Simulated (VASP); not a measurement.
A run of VASP 6.6.1 is set up as follows.

Contents of INCAR:

```
  PREC = Accurate
  ENCUT = 500
  EDIFF = 1E-6
  ISMEAR = 0
  SIGMA = 0.02
  LREAL = False
  LASPH = True
  NELM = 120
  ALGO = Normal
  ISIF = 2
  LWAVE = False
  LCHARG = False
  GGA = PE
  NBANDS = 16
  GGA_COMPAT = False
```

KPOINTS

```
regular mesh
0
Gamma
  8 8 8
```

Contents of POSCAR:

```
CdSe
1.0
    0.0000000000      3.0983873454      3.0983873454
    3.0983873454      0.0000000000      3.0983873454
    3.0983873454      3.0983873454      0.0000000000
Cd Se
1 1
Direct
    0.0000000000      0.0000000000      0.0000000000
    0.2500000000      0.2500000000      0.2500000000
```

Potentials or basis: VASP PAW PBE potentials, release 64 (Cd, Se).

The run is started by

```bash
$ cat potpaw_PBE.64/Cd/POTCAR potpaw_PBE.64/Se/POTCAR > POTCAR
$ mpirun -np 1 vasp_std > vasp.out
```

(1) Estimate the pressure.

(2) Estimate the band gap on the k mesh.

Answers

(1) 0.2 GPa.

(2) 0.49 eV.

Caveat: semilocal functionals underestimate gaps, and a narrow one can read as zero.

Time and hardware: the PBE single point behind this (2 atoms in its input) took 16 s on one MPI rank of Intel Xeon (Emerald Rapids). The host was shared with other jobs.
